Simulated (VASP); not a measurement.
# ScGa3N2 (P-3m1) in VASP: notebook

ScGa3N2 is run at these levels: PBE; tasks: single point.

Everything below comes from runs of VASP 6.6.1. Logs are shortened: lines on timing, memory, paths and dates and some standing lists are left out, and cuts for length are marked.

## 1. The cell of the first run

Symmetry: P-3m1, No. 164, trigonal system. The conventional cell has a = 3.185 Å, b = 3.185 Å, c = 9.074 Å, α = 90.00°, β = 90.00°, γ = 120.00°. Within 3.2 Å of Sc (site symmetry -3m) lie 6 N at 2.24 Å and 6 Ga at 3.09 Å and 6 Sc at 3.18 Å. Within 3.8 Å of Ga (site symmetry -3m) lie 12 Ga at 2.75 to 3.18 Å and 6 N at 3.74 Å. Ga (site symmetry 3m) has 3 N at 2.20 Å and 3 Ga at 2.75 Å within 2.9 Å. Within 2.9 Å of N (site symmetry 3m) lie 3 Ga at 2.20 Å and 3 Sc at 2.24 Å.

The cell was generated, and may not be a known phase.

## 2. Single point, PBE

INCAR reads:

```
PREC = Accurate ; ENCUT = 600
EDIFF = 1E-6 ; ISMEAR = 0
SIGMA = 0.1 ; LREAL = F
LASPH = T ; NELM = 120
ALGO = Normal ; ISIF = 2
LWAVE = F ; LCHARG = F
GGA = PE ; NBANDS = 39
GGA_COMPAT = F
```

KPOINTS reads:

```
regular mesh
0
Gamma
  6 6 2
```

POSCAR reads:

```
ScGa3N2
1.0
    3.1846814304      0.0000000000      0.0000000000
   -1.5923407152      2.7580150217      0.0000000000
    0.0000000000      0.0000000000      9.0739145063
Sc Ga N
1 3 2
Direct
    0.0000000000      0.0000000000      0.0000000000
    0.0000000000      0.0000000000      0.5000000000
    0.6666666667      0.3333333333      0.2742992461
    0.3333333333      0.6666666667      0.7257007539
    0.3333333333      0.6666666667      0.1414894755
    0.6666666667      0.3333333333      0.8585105245
```

Potentials or basis: VASP PAW PBE potentials, release 64 (Sc_sv, Ga_d, N).

The run is started by

```console
cat potpaw_PBE.64/Sc_sv/POTCAR potpaw_PBE.64/Ga_d/POTCAR potpaw_PBE.64/N/POTCAR > POTCAR
mpirun -np 1 vasp_std > vasp.out
```

OUTCAR:

```text
PREC = Accurate
   ENCUT = 600
   EDIFF = 1E-6
   ISMEAR = 0
   LREAL = F
   LASPH = T
   NELM = 120
   ISIF = 2
   GGA = PE

 ion  position               nearest neighbor table
   1  0.000  0.000  0.000-   5 2.24   6 2.24   6 2.24   5 2.24   6 2.24   5 2.24   3 3.09   4 3.09
                             4 3.09   3 3.09   3 3.09   4 3.09
   2  0.000  0.000  0.500-   3 2.75   4 2.75   3 2.75   4 2.75   3 2.75   4 2.75
   3  0.667  0.333  0.274-   5 2.20   5 2.20   5 2.20   2 2.75   2 2.75   2 2.75   1 3.09   1 3.09
                             1 3.09
   4  0.333  0.667  0.726-   6 2.20   6 2.20   6 2.20   2 2.75   2 2.75   2 2.75   1 3.09   1 3.09
                             1 3.09
   5  0.333  0.667  0.141-   3 2.20   3 2.20   3 2.20   1 2.24   1 2.24   1 2.24
   6  0.667  0.333  0.859-   4 2.20   4 2.20   4 2.20   1 2.24   1 2.24   1 2.24

  LATTYP: Found a hexagonal cell.
 ALAT       =     3.1846814304
 C/A-ratio  =     2.8492377353

  Lattice vectors:

 A1 = (   3.1846814304,   0.0000000000,   0.0000000000)
 A2 = (  -1.5923407152,   2.7580150217,   0.0000000000)
 A3 = (   0.0000000000,   0.0000000000,   9.0739145063)

Analysis of symmetry for initial positions (statically):
=====================================================================
 Subroutine PRICEL returns:
 Original cell was already a primitive cell.

 Routine SETGRP: Setting up the symmetry group for a
 hexagonal supercell.

 Subroutine GETGRP returns: Found 12 space group operations
 (whereof 12 operations were pure point group operations)
 out of a pool of 24 trial point group operations.

The static configuration has the point symmetry D_3d.

Analysis of symmetry for dynamics (positions and initial velocities):
=====================================================================
 Subroutine PRICEL returns:
 Original cell was already a primitive cell.

 Routine SETGRP: Setting up the symmetry group for a
 hexagonal supercell.

 Subroutine GETGRP returns: Found 12 space group operations
 (whereof 12 operations were pure point group operations)
 out of a pool of 24 trial point group operations.

The dynamic configuration has the point symmetry D_3d.

 Subroutine INISYM returns: Found 12 space group operations
 (whereof 12 operations are pure point group operations),
 and found     1 'primitive' translations

----------------------------------------------------------------------------------------

                                     Primitive cell

  volume of cell :      79.6998

  direct lattice vectors                    reciprocal lattice vectors
     3.184681430  0.000000000  0.000000000     0.314003150  0.181289803  0.000000000
    -1.592340715  2.758015022  0.000000000     0.000000000  0.362579606  0.000000000
     0.000000000  0.000000000  9.073914506     0.000000000  0.000000000  0.110206020

  length of vectors
     3.184681430  3.184681430  9.073914506     0.362579606  0.362579606  0.110206020

  position of ions in fractional coordinates (direct lattice)
     0.000000000  0.000000000  0.000000000
     0.000000000  0.000000000  0.500000000
     0.666666667  0.333333333  0.274299246
     0.333333333  0.666666667  0.725700754
     0.333333333  0.666666667  0.141489476
     0.666666667  0.333333333  0.858510524

  ion indices of the primitive-cell ions
   primitive index   ion index
                 1           1
                 2           2
                 3           3
                 4           4
                 5           5
                 6           6

----------------------------------------------------------------------------------------

 KPOINTS: regular mesh

Automatic generation of k-mesh.
 Grid dimensions read from file:
 generate k-points for:    6    6    2

 Generating k-lattice:

  Cartesian coordinates                     Fractional coordinates (reciprocal lattice)
     0.052333858  0.030214967  0.000000000     0.166666667  0.000000000  0.000000000
     0.000000000  0.060429934  0.000000000     0.000000000  0.166666667  0.000000000
     0.000000000  0.000000000  0.055103010     0.000000000  0.000000000  0.500000000

  Length of vectors
     0.060429934  0.060429934  0.055103010

  Shift w.r.t. Gamma in fractional coordinates (k-lattice)
     0.000000000  0.000000000  0.000000000

 Subroutine IBZKPT returns following result:
 ===========================================

 Found     14 irreducible k-points:

 Following reciprocal coordinates:
            Coordinates               Weight
  0.000000  0.000000  0.000000      1.000000
  0.166667  0.000000  0.000000      6.000000
  0.333333  0.000000  0.000000      6.000000
  0.500000  0.000000  0.000000      3.000000
  0.166667  0.166667  0.000000      6.000000
  0.333333  0.166667  0.000000     12.000000
  0.333333  0.333333  0.000000      2.000000
  0.000000  0.000000  0.500000      1.000000
  0.166667  0.000000  0.500000      6.000000
  0.333333  0.000000  0.500000      6.000000
  0.500000  0.000000  0.500000      3.000000
  0.166667  0.166667  0.500000      6.000000
  0.333333  0.166667  0.500000     12.000000
  0.333333  0.333333  0.500000      2.000000
   k-points           NKPTS =     14   k-points in BZ     NKDIM =     14   number of bands    NBANDS=     39
   number of dos      NEDOS =    301   number of ions     NIONS =      6
   total plane-waves  NPLWV =  56448
   dimension x,y,z NGX =    28 NGY =   28 NGZ =   72
   dimension x,y,z NGXF=    56 NGYF=   56 NGZF=  144
   ions per type =               1   3   2
   NGX,Y,Z   is equivalent  to a cutoff of  14.62, 14.62, 13.19 a.u.
   NGXF,Y,Z  is equivalent  to a cutoff of  29.23, 29.23, 26.38 a.u.
 SYSTEM =  unknown system
   PREC   = accura    normal or accurate (medium, high low for compatibility)
   ISTART =      0    job   : 0-new  1-cont  2-samecut
   ICHARG =      2    charge: 1-file 2-atom 10-const
   ISPIN  =      1    spin polarized calculation?
   LNONCOLLINEAR =      F non collinear calculations
   LSORBIT =      F    spin-orbit coupling
   LASPH  =      T    aspherical Exc in radial PAW
   ENCUT  =  600.0 eV  44.10 Ry    6.64 a.u.   6.36  6.36 18.12*2*pi/ulx,y,z
   NELM   =    120;   NELMIN=  2; NELMDL= -5     # of ELM steps
   EDIFF  = 0.1E-05   stopping-criterion for ELM
   LREAL  =      F    real-space projection
   EDIFFG = 0.1E-04   stopping-criterion for IOM
   NSW    =      0    number of steps for IOM
   IBRION =     -1    ionic relax: 0-MD 1-quasi-New 2-CG
   NFREE  =      0    steps in history (QN), initial steepest desc. (CG)
   ISIF   =      2    stress and relaxation
   ISYM   =      2    0-nonsym 1-usesym 2-fastsym
   POTIM  = 0.5000    time-step for ionic-motion
   TEBEG  =    0.0;   TEEND  =   0.0 temperature during run
   PSTRESS=    0.0 pullay stress
   NELECT =      60.0000    total number of electrons
   NUPDOWN=      -1.0000    fix difference up-down
   EMIN   =  10.00;   EMAX   =-10.00  energy-range for DOS
   EFERMI =   0.00;   METHOD = LEGACY
   ISMEAR =     0;   SIGMA  =   0.10  broadening in eV -4-tet -1-fermi 0-gaus
   EFERMI_NEDOS =   21; number of points for ismear=-14 and -15
   IALGO  =     38    algorithm
   IMIX   =      4    mixing-type and parameters
     AMIX     =   0.40;   BMIX     =  1.00
     AMIX_MAG =   1.60;   BMIX_MAG =  1.00
  volume/ion in A,a.u.               =      13.28        89.64
  Fermi-wavevector in a.u.,A,eV,Ry     =   1.489268  2.814308 30.176616  2.217919
  Thomas-Fermi vector in A             =   2.602198
   LORBIT       =      0    0 simple, 1 ext, 2 COOP (PROOUT), +10 PAW based schemes
   GGA     = PE    functional components
   LHFCALC =     F    Hartree Fock is set to
   AEXX    =    0.0000 exact exchange contribution
   IVDW    =     0    specifies the selected vdW correction
   LEPSILON=     F    determine dielectric tensor
   LRPA    =     F    only Hartree local field effects (RPA)
 non-spin polarized calculation
 Gauss-broadening in eV      SIGMA  =   0.10
  energy-cutoff  :      600.00
  volume of cell :       79.70
 maximum number of plane-waves:      2689
 NGX is ok and might be reduce to    28
   NGX = 13   NGY = 13   NGZ = 37

 number of electron      59.9999995 magnetization

 Free energy of the ion-electron system (eV)
  ---------------------------------------------------
  ext. energy  EPLUGINS =         0.00000000
  ---------------------------------------------------
  free energy    TOTEN  =       -34.76591935 eV

  energy without entropy =      -34.74896513  energy(sigma->0) =      -34.75744224

 E-fermi :   7.0489     XC(G=0): -11.7548

 val. band max:        7.0137534020   @ k =   0.3333   0.1667   0.5000
 cond. band min:       7.2101741864   @ k =   0.3333   0.3333   0.0000
 fundamental gap:      0.1964207845
 Fermi energy:         7.0488734232

 k-point     1 :       0.0000    0.0000    0.0000
  band No.  band energies     occupation
      1     -42.9242      2.00000
      2     -21.7187      2.00000
      3     -21.3554      2.00000
      4     -21.3554      2.00000
      5      -9.2906      2.00000
      6      -8.5229      2.00000
[... 31 lines left out ...]
     38      13.9822      0.00000
     39      13.9822      0.00000

 k-point     2 :       0.1667    0.0000    0.0000
  band No.  band energies     occupation
      1     -42.9088      2.00000
      2     -21.6864      2.00000
      3     -21.4845      2.00000
      4     -21.3816      2.00000
      5      -9.0768      2.00000
      6      -8.6923      2.00000
[... 31 lines left out ...]
     38      12.3903      0.00000
     39      12.9728      0.00000

 k-point     3 :       0.3333    0.0000    0.0000
  band No.  band energies     occupation
      1     -42.8777      2.00000
      2     -21.7347      2.00000
      3     -21.6190      2.00000
      4     -21.4334      2.00000
      5      -8.9333      2.00000
      6      -8.8313      2.00000
[... 31 lines left out ...]
     38      11.6272      0.00000
     39      12.3535      0.00000

 k-point     4 :       0.5000    0.0000    0.0000
  band No.  band energies     occupation
      1     -42.8621      2.00000
      2     -21.8538      2.00000
      3     -21.5864      2.00000
      4     -21.4591      2.00000
      5      -8.9813      2.00000
      6      -8.8363      2.00000
[... 31 lines left out ...]
     38      11.1874      0.00000
     39      12.7153      0.00000
[... 334 lines left out ...]
     38      12.2430      0.00000
     39      12.4084      0.00000

 k-point    13 :       0.3333    0.1667    0.5000
  band No.  band energies     occupation
      1     -42.8621      2.00000
      2     -21.7886      2.00000
      3     -21.5880      2.00000
      4     -21.5270      2.00000
      5      -8.9215      2.00000
      6      -8.8518      2.00000
[... 31 lines left out ...]
     38      11.1823      0.00000
     39      12.2517      0.00000

 k-point    14 :       0.3333    0.3333    0.5000
  band No.  band energies     occupation
      1     -42.8543      2.00000
      2     -21.6960      2.00000
      3     -21.6960      2.00000
      4     -21.5716      2.00000
      5      -8.8783      2.00000
      6      -8.8783      2.00000
[... 31 lines left out ...]
     38      11.9100      0.00000
     39      11.9100      0.00000

------------------------ aborting loop because EDIFF is reached ----------------------------------------

  FORCE on cell =-STRESS in cart. coord.  units (eV):
  Direction    XX          YY          ZZ          XY          YZ          ZX
  --------------------------------------------------------------------------------------
  -------------------------------------------------------------------------------------
  Total        0.1680845      0.1680845      0.3043532     -0.0000000      0.0000000      0.0000000
  in kB        3.3789430      3.3789430      6.1183048     -0.0000000      0.0000000      0.0000000
  external PRESSURE =       4.2920636 kB  Pullay stress =       0.0000000 kB

 VOLUME and BASIS-vectors are now :
 -----------------------------------------------------------------------------
  energy-cutoff  :      600.00
  volume of cell :       79.70
      direct lattice vectors                 reciprocal lattice vectors
     3.184681430  0.000000000  0.000000000     0.314003150  0.181289803  0.000000000
    -1.592340715  2.758015022  0.000000000     0.000000000  0.362579606  0.000000000
     0.000000000  0.000000000  9.073914506     0.000000000  0.000000000  0.110206020

 POSITION                                       TOTAL-FORCE (eV/Angst)
 -----------------------------------------------------------------------------------
      0.00000      0.00000      0.00000        -0.000000      0.000000      0.000000
      0.00000      0.00000      4.53696        -0.000000      0.000000      0.000000
      1.59234      0.91934      2.48897         0.000000      0.000000      0.030059
     -0.00000      1.83868      6.58495        -0.000000      0.000000     -0.030059
     -0.00000      1.83868      1.28386        -0.000000      0.000000      0.027966
      1.59234      0.91934      7.79005         0.000000     -0.000000     -0.027966
 -----------------------------------------------------------------------------------
    total drift:                                0.000000     -0.000000      0.000000

  FREE ENERGIE OF THE ION-ELECTRON SYSTEM (eV)
  ---------------------------------------------------
  free  energy   TOTEN  =       -34.7659193543 eV

  energy  without entropy=      -34.7489651285  energy(sigma->0) =      -34.75744224
```

Wall time 80 s (1 thread of Intel Xeon (Emerald Rapids), shared host); peak memory 0.25 GiB.

Results:

```yaml
Free_energy: -34.7659 eV
Pressure: 0.4 GPa
Largest_force: 0.030 eV/Å
Band_gap_on_the_k_mesh: zero (bands 30 and 31 overlap by 2.47 eV)
```

Forces in eV/Å, atoms in the order of the input:
```
Sc   0.000  0.000  0.000
Ga   0.000  0.000  0.000
Ga   0.000  0.000  0.030
Ga   0.000  0.000 -0.030
N    0.000  0.000  0.028
N    0.000  0.000 -0.028
```

Caveat: the k points lie up to 0.38 Å⁻¹ apart, too coarse for converged energies and pressures of a metal.

## 3. Single point, PBE

This run uses another cell than the first one, of 13.08 Å³/atom.

INCAR reads:

```
SYSTEM = ScGa3N2
PREC     = Accurate       ! precision mode
ENCUT    = 600            ! plane-wave cutoff, eV
EDIFF    = 1E-6           ! SCF threshold, eV
ISMEAR   = 0              ! smearing method
SIGMA    = 0.1            ! smearing width, eV
LREAL    = .FALSE.        ! projectors in reciprocal space
LASPH    = .TRUE.         ! aspherical terms in the spheres
NELM     = 120            ! most SCF steps
ALGO     = Normal         ! electronic algorithm
ISIF     = 2              ! what is computed and relaxed
LWAVE    = .FALSE.        ! write WAVECAR
LCHARG   = .FALSE.        ! write CHGCAR
GGA      = PE             ! functional
NBANDS   = 39             ! bands
GGA_COMPAT= .FALSE.
```

KPOINTS reads:

```
Automatic mesh
0
G
  6 6 2
  0 0 0
```

POSCAR reads:

```
ScGa3N2
1.0
    3.2263498860      0.0000000000      0.0000000000
   -1.6131749430      2.7941009628      0.0000000000
    0.0000000000      0.0000000000      8.7036621440
Sc Ga N
1 3 2
Direct
    0.0000000000      0.0000000000      0.0000000000
    0.0000000000      0.0000000000      0.5000000000
    0.6666666667      0.3333333333      0.2829193437
    0.3333333333      0.6666666667      0.7170806563
    0.3333333333      0.6666666667      0.1426575759
    0.6666666667      0.3333333333      0.8573424241
```

Potentials or basis: VASP PAW PBE potentials, release 64 (Sc_sv, Ga_d, N).

The run is started by

```console
cat potpaw_PBE.64/Sc_sv/POTCAR potpaw_PBE.64/Ga_d/POTCAR potpaw_PBE.64/N/POTCAR > POTCAR
mpirun -np 1 vasp_std > vasp.out
```

Wall time 1.8 min (1 thread of Intel Xeon (Emerald Rapids), shared host); peak memory 0.24 GiB.

Results (log left out):

| Quantity | Value |
| --- | --- |
| Free energy | -34.6462 eV |
| Pressure | 1.2 GPa |
| Largest force | 0.568 eV/Å |
| Band gap on the k mesh | zero (bands 30 and 31 overlap by 2.76 eV) |

Forces in eV/Å, atoms in the order of the input:
```
Sc   0.000  0.000  0.000
Ga   0.000  0.000  0.000
Ga   0.000  0.000 -0.568
Ga   0.000  0.000  0.568
N    0.000  0.000  0.238
N    0.000  0.000 -0.238
```

Stress tensor (GPa, compression positive):
```
-1.66  0.00  0.00
 0.00 -1.66  0.00
 0.00  0.00  7.06
```

Levels at points of the mesh, in eV from the Fermi level:
```
           k point  band 28  band 29  band 30  band 31  band 32  band 33
(0.00, 0.00, 0.00)    -1.82    -1.47     0.44     1.90     1.90     2.23
(0.50, 0.00, 0.00)    -2.98    -2.93    -0.89    -0.86     0.89     3.15
(0.00, 0.00, 0.50)    -1.82    -1.82     1.90     1.90     1.90     1.95
(0.50, 0.00, 0.50)    -3.86    -2.95    -0.69     0.11     0.95     2.85
```

Caveat: the k points lie up to 0.37 Å⁻¹ apart, too coarse for converged energies and pressures of a metal.

The gap in the log of VASP goes by the Fermi energy; the results here count the filled bands.